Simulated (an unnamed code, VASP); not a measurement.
# MoSeS: VASP beside the unnamed code

INCAR

```
SYSTEM = MoSeS
PREC = Accurate
ENCUT = 400
EDIFF = 1E-6
ISMEAR = 0
SIGMA = 0.04
LREAL = .FALSE.
LASPH = .TRUE.
NELM = 120
ALGO = Normal
ISIF = 2
LWAVE = .FALSE.
LCHARG = .TRUE.
LDIPOL = .TRUE.
IDIPOL = 3
DIPOL = 0.5 0.5 0.643
LELF = .TRUE.
LVHAR = .TRUE.
LVACPOTAV = .TRUE.
NBANDS = 20
GGA_COMPAT = .FALSE.
NELMDL = -8
```

File KPOINTS:

```
regular mesh
0
G
  12 12 1
  0 0 0
```

Contents of POSCAR:

```
MoSeS
1.0
    3.1813145224      0.0000000000      0.0000000000
   -1.5906572612      2.7550991938      0.0000000000
    0.0000000000      0.0000000000     24.8279726348
S Mo Se
1 1 1
Direct
    0.6666666667      0.3333333333      0.5778759986
    0.0000000000      1.0000000000      0.6407944670
    0.6666666667      0.3333333333      0.7090057056
```

Input for the unnamed code:

```yaml
crystal:
  lattice:
    - [3.1813145224, 0.0, 0.0]
    - [-1.5906572612, 2.7550991938, 0.0]
    - [0.0, 0.0, 24.8279726348]
  atoms:
    - { symbol: S, position: [0.6666666667, 0.3333333333, 0.5778759986] }
    - { symbol: Mo, position: [0.0, 1.0, 0.640794467] }
    - { symbol: Se, position: [0.6666666667, 0.3333333333, 0.7090057056] }
basis:
  ecutwfc: 420
kpoints:
  mp_grid: { grid: [12, 12, 1] }
hamiltonian:
  xc: lda
scf:
  occupations: { method: gaussian, width: 0.04 }
  n_extra_bands: 7
  max_iter: 160
output:
  forces: true
  eigenvalues: true
  write_density: true
  write_potential: true
  elf: true
  volumetric_format: npy
efield:
  axis: 3
  dipole_correction: true
```

Alike in both runs: task single point; functional LDA; k mesh 12 × 12 × 1; occupations gaussian, width 0.04 eV; no spin polarisation.

|  | VASP | unnamed code |
| --- | --- | --- |
| version | VASP 6.6.1 | unnamed code |
| potentials or method | VASP PAW LDA potentials, release 64 (S, Mo_sv, Se), cutoff 400 eV | scalar-relativistic, plane waves, PAW |
| valence electrons in the cell | 26 | 36 |

```tsv
	VASP	unnamed code	unnamed code less VASP
gap on the k mesh at the Fermi level (eV)	1.69	1.68	-0.005
least direct gap on the mesh (eV)	1.79	1.79	-0.005
rms of the force components (eV/Å)	0.321	0.316	-0.0049
```

LDA's correlation is that of Perdew and Zunger in VASP and of Perdew and Wang (1992) in the unnamed code. Atom by atom the forces differ by 0.033 eV/Å (rms over components). VASP's potentials hold 26 valence electrons a cell and the unnamed code's 36, so a difference there can come from the potentials and not from the codes. The unnamed code's warnings: xc potential rough in thin density.

Cost of the runs:

|  | VASP | unnamed code |
| --- | --- | --- |
| wall time | not given | 6.7 s |
| run on | 1 core | 2 threads |
| processor | Intel Xeon Platinum 8375C (Ice Lake) | Arm Neoverse V2 |
| launch command | `mpirun -np 1 vasp_std > vasp.out` | `dft run input.yaml --threads 2 --pin off --max-ram 5120MiB --backend cpu --events-out ev --progress --plain --runs-dir out` |

Each time is that of a single run on a host shared with other jobs, which can slow it. A run may also have computed things that aren't shown. The unnamed code was a development build.
